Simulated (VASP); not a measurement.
A run of VASP 6.6.1 is set up as follows.

Contents of INCAR:

```
PREC = Accurate
ENCUT = 400
EDIFF = 1E-6
ISMEAR = 0
SIGMA = 0.05
LREAL = F
LASPH = T
NELM = 120
ALGO = Normal
ISIF = 2
LWAVE = F
LCHARG = T
LDIPOL = T
IDIPOL = 3
DIPOL = 0.5 0.5 0.500
GGA = PE
IVDW = 12
LELF = T
LVHAR = T
LVACPOTAV = T
NBANDS = 16
GGA_COMPAT = F
NELMDL = -8
```

The input KPOINTS:

```
regular mesh
0
Gamma
  12 12 1
```

POSCAR

```
GaP
1.0
    3.8804650704     -0.0000000029      0.0000000000
   -1.9402325327      3.3605813309      0.0000000000
    0.0000000000      0.0000000000     17.4579998306
Ga P
1 1
Direct
    0.3333333333      0.6666666667      0.5115238171
    0.6666666667      0.3333333333      0.4884761829
```

Potentials or basis: VASP PAW PBE potentials, release 64 (Ga_d, P).

The run is started by

```sh
$ cat potpaw_PBE.64/Ga_d/POTCAR potpaw_PBE.64/P/POTCAR > POTCAR
$ mpirun -np 1 vasp_std > vasp.out
```

Question: Predict the band gap on the k mesh.

Answer: 1.78 eV (least direct gap 2.18 eV).

Question: Estimate the dispersion energy per atom.

Answer: -0.129 eV.

Question: Estimate the largest force.

Answer: 0.004 eV/Å.

Forces on the atoms (eV/Å):
```
Ga   0.000  0.000 -0.004
P    0.000  0.000  0.004
```

The PBE+D3(BJ) single point behind this (2 atoms in its input) took 75 s of wall time on one MPI rank of Intel Xeon (Emerald Rapids). The host was shared with other jobs.
